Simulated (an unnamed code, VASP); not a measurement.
**One calculation of Ti, two programs**

```xyz
2
Lattice="2.9091 0.0000 0.0000 -1.4545 2.5702 0.0000 0.0000 0.0000 4.6506" Properties=species:S:1:pos:R:3 pbc="T T T"
Ti    0.0000    1.7135    1.1627
Ti    1.4545    0.8567    3.4880
```

Change from the starting cell: strain -0.0100 x Voigt [1, -1, 0, 0, 0, 0], atoms carried along.

Alike in both runs: task single point; functional PBE; k mesh 24 × 24 × 14; occupations gaussian, width 0.15 eV; no spin polarisation.

|  | VASP | unnamed code |
| --- | --- | --- |
| version | VASP 6.6.1 | unnamed code |
| potentials or method | VASP PAW PBE potentials, release 64 (Ti_sv) | scalar-relativistic, plane waves, PAW |
| plane-wave cutoff (eV) | 520 | 420 |
| valence electrons in the cell | 24 | 24 |

VASP gave:

| Property | Result |
| --- | --- |
| gap on the k mesh at the Fermi level (eV) | none |
| pressure (GPa) | -0.5 |
| traceless stress, the component that is largest in VASP (GPa) | 1.32 |
| rms of the force components (eV/Å) | 0.031 |

Estimate the unnamed code's values.

gap on the k mesh at the Fermi level (eV): none; pressure (GPa): 0.1; traceless stress, the component that is largest in VASP (GPa): 1.33; rms of the force components (eV/Å): 0.031.

Atom by atom the forces differ by 0.000 eV/Å (rms over components). A gap of «none» marks a metal or a gap that the smearing closes. The functional is the same, so the differences come from potentials, cutoffs and numerics.

How long it took:

|  | VASP | unnamed code |
| --- | --- | --- |
| wall time | not given | 32 s |
| run on | 1 core | 1 thread |
| processor | virtual AMD Turin | Arm Neoverse V1 |
| launch command | `mpirun -np 1 vasp_std > vasp.out` | `dft run input.yaml --threads 1 --pin off --max-ram 2560MiB --backend cpu --events-out ev --progress --plain --runs-dir out` |

Each time is that of a single run on a host shared with other jobs, which can slow it. A run may also have computed things that aren't shown. The unnamed code was a development build.
